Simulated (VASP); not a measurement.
GaN: single point with PBE

GaN:

```xyz
8
Lattice="-3.2184 0.0000 0.0000 -1.6092 -2.7872 0.0000 -0.6437 0.0000 10.4861" Properties=species:S:1:pos:R:3 pbc="T T T"
Ga   -1.6092   -0.9291    1.6339
Ga   -1.6092   -0.9291    6.8769
Ga   -3.2184   -1.8582    9.4984
Ga   -3.2184   -1.8582    4.2554
N    -1.6092   -0.9291    8.8522
N    -1.6092   -0.9291    3.6091
N    -3.2184   -1.8582    0.9876
N    -3.2184   -1.8582    6.2307
```

- Program: VASP 6.6.1
- Task: single point
- Functional: PBE
- Potentials or basis: VASP PAW PBE potentials, release 64 (Ga_d, N)
- Cutoff: 520 eV
- k mesh: 10 × 10 × 3
- Occupations: gaussian, width 0.05 eV
- Spin: no spin polarisation

```yaml
Pressure: -0.5 GPa
Largest_force: 1.010 eV/Å
Band_gap_on_the_k_mesh: 1.41 eV, direct
```

Forces in eV/Å, atoms in the order of the input:
```
Ga   0.126  0.162  0.147
Ga  -0.056  0.019 -0.101
Ga  -0.828 -0.092  0.312
Ga   0.012  0.001 -0.084
N   -0.209  0.128 -0.046
N    0.051 -0.015  0.095
N    0.908 -0.210 -0.389
N   -0.004  0.007  0.067
```

Stress tensor (GPa, compression positive):
```
-1.75 -0.70  4.67
-0.70  0.15 -0.40
 4.67 -0.40  0.14
```

Levels at points of the mesh, in eV from the valence-band top:
```
           k point  band 33  band 34  band 35  band 36  band 37  band 38  band 39  band 40
(0.00, 0.00, 0.00)    -0.59    -0.30    -0.18     0.00     1.41     3.72     3.87     3.93
(0.50, 0.00, 0.00)    -2.03    -1.98    -1.46    -1.13     3.55     4.02     4.74     5.19
(0.50, 0.50, 0.00)    -2.13    -1.98    -1.64    -1.10     3.86     4.33     4.99     5.07
(0.00, 0.50, 0.00)    -2.01    -1.91    -1.72    -1.15     3.72     4.12     4.85     4.98
```

Wall time 11 min on 1 thread of Intel Xeon 6975P-C, on a shared host, peak memory 0.54 GiB.

Caveat: forces of over 1 eV/Å act on the atoms, so gaps and moduli don't describe the material at rest. PBE gaps usually lie below the measured ones, often by a third to a half.
